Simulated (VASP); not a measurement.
Set up this calculation in VASP 6.6.1, as the native input.

```yaml
Task: single point
Functional: r2SCAN
Potentials_or_basis: VASP PAW PBE potentials, release 64 (Al)
Cutoff: 520 eV
k_mesh: 24 × 24 × 6
Occupations: gaussian, width 0.15 eV
Spin: no spin polarisation
Dipole_correction: no
Further_INCAR_settings: ALGO = Normal; EDIFF = 1e-07; NBANDS = 14
```

The system is Al.

```xyz
4
Lattice="2.9793 0.0000 0.0000 -1.4897 2.5802 0.0000 0.0000 0.0000 8.3110" Properties=species:S:1:pos:R:3 pbc="T T T"
Al    0.0000    0.0000    0.0000
Al    0.0000    1.7201    2.0778
Al    0.0000    0.0000    4.1555
Al    1.4897    0.8601    6.2333
```

This isn't the form of Al at room conditions, which is fcc.

This cell differs from its parent crystal: ratio of the length along z to the lengths across it x 0.85, volume and fractional coordinates fixed.

One way to write it, as run:

POSCAR

```
Al
1.0
    2.9793018057      0.0000000000      0.0000000000
   -1.4896509029      2.5801510492      0.0000000000
    0.0000000000      0.0000000000      8.3110043492
Al
4
Direct
    0.0000000000      0.0000000000      0.0000000000
    0.3333333333      0.6666666667      0.2500000000
    0.0000000000      0.0000000000      0.5000000000
    0.6666666667      0.3333333333      0.7500000000
```

INCAR.step1

```
SYSTEM = Al
  ALGO = Normal
  EDIFF = 1E-4
  ENCUT = 520
  GGA = PE
  ISMEAR = 0
  LASPH = .TRUE.
  LCHARG = .FALSE.
  LREAL = .FALSE.
  LWAVE = .TRUE.
  NBANDS = 14
  NELM = 60
  PREC = Accurate
  SIGMA = 0.15
```

INCAR.step2

```
SYSTEM = Al
  ALGO = Normal
  EDIFF = 1E-7
  ENCUT = 520
  ISIF = 2
  ISMEAR = 0
  ISTART = 1
  LASPH = .TRUE.
  LCHARG = .FALSE.
  LMIXTAU = .TRUE.
  LREAL = .FALSE.
  LWAVE = .FALSE.
  METAGGA = R2SCAN
  NBANDS = 14
  NELM = 60
  PREC = Accurate
  SIGMA = 0.15
```

KPOINTS

```
k-points
0
G
  24 24 6
  0 0 0
```

Potentials or basis: VASP PAW PBE potentials, release 64 (Al).

Launch:

```bash
$ cat potpaw_PBE.64/Al/POTCAR > POTCAR
$ cp INCAR.step1 INCAR
$ mpirun -np 1 vasp_std > vasp.out
$ cp INCAR.step2 INCAR
$ mpirun -np 1 vasp_std > vasp.out
```

Results of the run:

```json
{
  "Pressure": "2.5 GPa",
  "Band gap on the k mesh": "zero (bands 6 and 7 overlap by 9.53 eV)"
}
```

Caveat: the stress differs along the axes, from -2 to 12 GPa; the PAW data sets were made with another functional, which shifts forces and pressure a little.

Wall time 17 min on 1 thread of Intel Xeon 8259CL (shared host), peak memory 0.3 GiB.
